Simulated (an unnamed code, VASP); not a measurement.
## Sn6Ge in VASP and in the unnamed code

INCAR

```
ALGO = Fast
EDIFF = 1E-6
EDIFFG = -0.08
ENCUT = 600
GGA = PE
IBRION = 2
ISIF = 3
ISMEAR = 0
LASPH = T
LCHARG = F
LREAL = F
LWAVE = F
NELM = 60
NSW = 36
PREC = Accurate
SIGMA = 0.2
```

The input KPOINTS:

```
k-points
0
Gamma
  3 3 3
```

Contents of POSCAR:

```
Sn6Ge
1.0
    6.4308668800      0.0000000000      0.0000000000
    0.0000000000      6.4308668800      0.0000000000
    0.0000000000      0.0000000000      5.3112352300
Sn Ge
6 1
Direct
    0.7666941300      0.7666941300      0.5000000000
    0.2333058700      0.2333058700      0.5000000000
    0.2333058700      0.7666941300      0.5000000000
    0.7666941300      0.2333058700      0.5000000000
    0.5000000000      0.5000000000      0.0000000000
    0.0000000000      0.0000000000      0.5000000000
    0.5000000000      0.5000000000      0.5000000000
```

Input for the unnamed code:

```yaml
crystal:
  lattice:
    - [6.43086688, 0.0, 0.0]
    - [0.0, 6.43086688, 0.0]
    - [0.0, 0.0, 5.31123523]
  atoms:
    - { symbol: Sn, position: [0.76669413, 0.76669413, 0.5] }
    - { symbol: Sn, position: [0.23330587, 0.23330587, 0.5] }
    - { symbol: Sn, position: [0.23330587, 0.76669413, 0.5] }
    - { symbol: Sn, position: [0.76669413, 0.23330587, 0.5] }
    - { symbol: Sn, position: [0.5, 0.5, 0.0] }
    - { symbol: Sn, position: [0.0, 0.0, 0.5] }
    - { symbol: Ge, position: [0.5, 0.5, 0.5] }
basis:
  ecutwfc: 420
kpoints:
  mp_grid: { grid: [3, 3, 3] }
hamiltonian:
  xc: pbe
scf:
  occupations: { method: gaussian, width: 0.2 }
  lower_state_search: "off"
output:
  forces: true
  stress: true
  eigenvalues: true
relax:
  adjacent_minimum: "off"
  f_tol: 0.08
  max_steps: 16
  cell: { stress_tol: 0.8 }
```

Alike in both runs: task relaxation of cell and atoms; functional PBE; k mesh 3 × 3 × 3; occupations gaussian, width 0.2 eV; no spin polarisation.

|  | VASP | unnamed code |
| --- | --- | --- |
| version | VASP 6.6.1 | unnamed code |
| potentials or method | VASP PAW PBE potentials, release 64 (Sn_d, Ge_d), cutoff 600 eV | scalar-relativistic, plane waves, PAW |
| valence electrons in the cell | 98 | 98 |

VASP gave:

| Item | Value |
| --- | --- |
| gap on the k mesh at the Fermi level, each at its own relaxed structure (eV) | none |
| relaxed volume (Å³/atom) | 52.30 |
| relaxed cell length with the largest relative difference (Å) | 5.797 |

Task: Which values does the unnamed code return?

Result: gap on the k mesh at the Fermi level, each at its own relaxed structure (eV): none; relaxed volume (Å³/atom): 52.61; relaxed cell length with the largest relative difference (Å): 5.739.

A gap of «none» marks a metal or a gap that the smearing closes.

The k mesh is coarse, so the values compare programs but aren't converged. Noted on VASP's run: the volume moved by over 15 %.

How long it took:

|  | VASP | unnamed code |
| --- | --- | --- |
| wall time | not given | 79 s |
| run on | 1 core | 1 thread |
| processor | Intel Xeon 6975P-C (Granite Rapids) | Arm Neoverse V2 |
| launch command | `mpirun -np 1 vasp_std > vasp.out` | `dft run input.yaml --threads 1 --pin off --max-ram 2560MiB --backend cpu --events-out ev --progress --plain --runs-dir out` |

Each time is that of a single run on a shared host, so it is rough. The unnamed code's time covers its whole relaxation, of 10 steps. The unnamed code was a development build. These times show the scale of the cost.
